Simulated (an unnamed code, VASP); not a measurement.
**Two plane-wave programs on Si**

The input POSCAR:

```
Si
1.0
    3.8375530000      0.0000000000      0.0000000000
    1.9187765000      3.3234183864      0.0000000000
    1.9187765000      1.1078061288      3.1333489036
Si
2
Direct
    0.7500000000      0.7500000000      0.7500000000
    0.5000000000      0.5000000000      0.5000000000
```

INCAR.step1

```
SYSTEM = Si
ALGO = Normal
EDIFF = 1E-5
ENCUT = 400
GGA = PE
GGA_COMPAT = .FALSE.
ISIF = 2
ISMEAR = -1
LASPH = .TRUE.
LCHARG = .FALSE.
LREAL = .FALSE.
LWAVE = .TRUE.
NBANDS = 11
NELM = 120
PREC = Accurate
SIGMA = 0.02
```

The input INCAR.step2:

```
SYSTEM = Si
AEXX = 0.2
AGGAC = 0.81
AGGAX = 0.72
ALDAC = 0.19
ALGO = Normal
EDIFF = 1E-6
ENCUT = 400
GGA = B3
GGA_COMPAT = .FALSE.
ISIF = 2
ISMEAR = -1
ISTART = 1
LASPH = .TRUE.
LCHARG = .FALSE.
LHFCALC = .TRUE.
LREAL = .FALSE.
LWAVE = .FALSE.
NBANDS = 11
NELM = 120
PREC = Accurate
PRECFOCK = Normal
SIGMA = 0.02
```

Contents of KPOINTS:

```
k-points
0
G
  4 4 4
  0 0 0
```

Input for the unnamed code:

```yaml
crystal:
  lattice:
    - [3.837553, 0.0, 0.0]
    - [1.9187765000000006, 3.323418386369184, 0.0]
    - [1.9187765000000006, 1.107806128789728, 3.1333489036289377]
  atoms:
    - { symbol: Si, position: [0.7500000000000003, 0.75, 0.7499999999999999] }
    - { symbol: Si, position: [0.5, 0.5, 0.5] }
kpoints:
  mp_grid:
    grid: [4, 4, 4]
hamiltonian:
  xc: b3lyp
scf:
  occupations:
    method: fermi_dirac
    width: 0.02
output:
  eigenvalues: true
```

Alike in both runs: task single point; functional B3LYP; k mesh 4 × 4 × 4; occupations fermi-dirac, width 0.02 eV; no spin polarisation.

|  | VASP | unnamed code |
| --- | --- | --- |
| version | VASP 6.6.1 | unnamed code |
| potentials or method | VASP PAW PBE potentials, release 64 (Si), cutoff 400 eV | plane waves, PAW |
| valence electrons in the cell | 8 | 8 |

|  | VASP | unnamed code | unnamed code less VASP |
| --- | --- | --- | --- |
| gap on the k mesh at the Fermi level (eV) | 2.04 | 1.98 | -0.059 |

VASP's potentials were made for PBE, not for B3LYP. The functional is the same, so the differences come from potentials, cutoffs and numerics.

The k mesh is coarse, so the values compare programs but aren't converged.
